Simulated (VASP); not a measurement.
Here is a VASP 6.6.1 calculation.

INCAR

```
PREC = Accurate
ENCUT = 600
EDIFF = 1E-6
ISMEAR = -1
SIGMA = 0.1
LREAL = F
LASPH = T
NELM = 120
ALGO = Normal
ISIF = 2
LWAVE = F
LCHARG = F
GGA = RE
NBANDS = 30
GGA_COMPAT = F
```

The input KPOINTS:

```
regular mesh
0
Gamma
  6 5 3
```

Contents of POSCAR:

```
ScSiO
1.0
    3.1988750000      0.0000000000      0.0000000000
    0.0000000000      3.5626850000      0.0000000000
    0.0000000000      0.0000000000      7.8383930000
Si O Sc
2 2 2
Direct
    0.2500000000      0.2500000000      0.1675800000
    0.7500000000      0.7500000000      0.8324200000
    0.7500000000      0.7500000000      0.4679000000
    0.2500000000      0.2500000000      0.5321000000
    0.7500000000      0.2500000000      0.3934100000
    0.2500000000      0.7500000000      0.6065900000
```

Potentials or basis: VASP PAW PBE potentials, release 64 (Si, O, Sc_sv).

Launch:

```bash
$ cat potpaw_PBE.64/Si/POTCAR potpaw_PBE.64/O/POTCAR potpaw_PBE.64/Sc_sv/POTCAR > POTCAR
$ mpirun -np 1 vasp_std > vasp.out
```

Task: What does it give for the pressure?

Result: 47.3 GPa.

Task: Predict the band gap on the k mesh.

Result: Zero (bands 21 and 22 overlap by 2.35 eV).

Task: Predict the largest force.

Result: 6.245 eV/Å.

Stress tensor (GPa, compression positive):
```
46.76  0.00  0.00
 0.00 44.43  0.00
 0.00  0.00 50.70
```

Caveat: the stress differs along the axes, from 44 to 51 GPa; the PAW data sets were made with another functional, which shifts forces and pressure a little.

The revPBE single point behind this (6 atoms in its input) took 71 s of wall time on one MPI rank of Intel Xeon 8481C. The host was shared with other jobs, which can slow a run.
